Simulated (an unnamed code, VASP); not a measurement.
**One calculation of Ir, two programs**

```
Ir
1.0
     2.73812    0.00000    0.00000
    -1.36906    2.37128    0.00000
     0.00000    0.00000    8.95192
Ir
4
Direct
  0.00000 0.00000 0.00000
  0.00000 0.00000 0.50000
  0.33333 0.66667 0.25000
  0.66667 0.33333 0.75000
```

Alike in both runs: task single point; functional PBE; k mesh 17 × 17 × 5; occupations fermi-dirac, width 0.05 eV; collinear spin.

|  | VASP | unnamed code |
| --- | --- | --- |
| version | VASP 6.6.1 | unnamed code |
| potentials or method | VASP PAW PBE potentials, release 64 (Ir) | plane waves (420 eV) with PAW, scalar-relativistic |
| plane-wave cutoff (eV) | 500 | 420 |
| valence electrons in the cell | 36 | 68 |

|  | VASP | unnamed code | unnamed code less VASP |
| --- | --- | --- | --- |
| net moment per atom (μB) | 0.00 | 0.00 | 0.000 |

With one functional, cell and mesh, what is left measures potentials, basis and numerics. VASP's potentials hold 36 valence electrons a cell and the unnamed code's 68, so a difference there can come from the potentials and not from the codes. The unnamed code's warnings: seeded moment not kept.

Spin-orbit coupling is off throughout.

Run times:

- unnamed code: 20 s of wall time on 2 threads of an Intel Xeon Platinum 8259CL (Skylake/Cascade Lake), started by `dft run input.yaml --threads 2 --pin off --max-ram 6144MiB --backend cpu --events-out ev --progress --plain --runs-dir out`.

Each time is that of a single run on a host shared with other jobs, which can slow it. A time includes anything else that the run computed. The unnamed code was a development build.
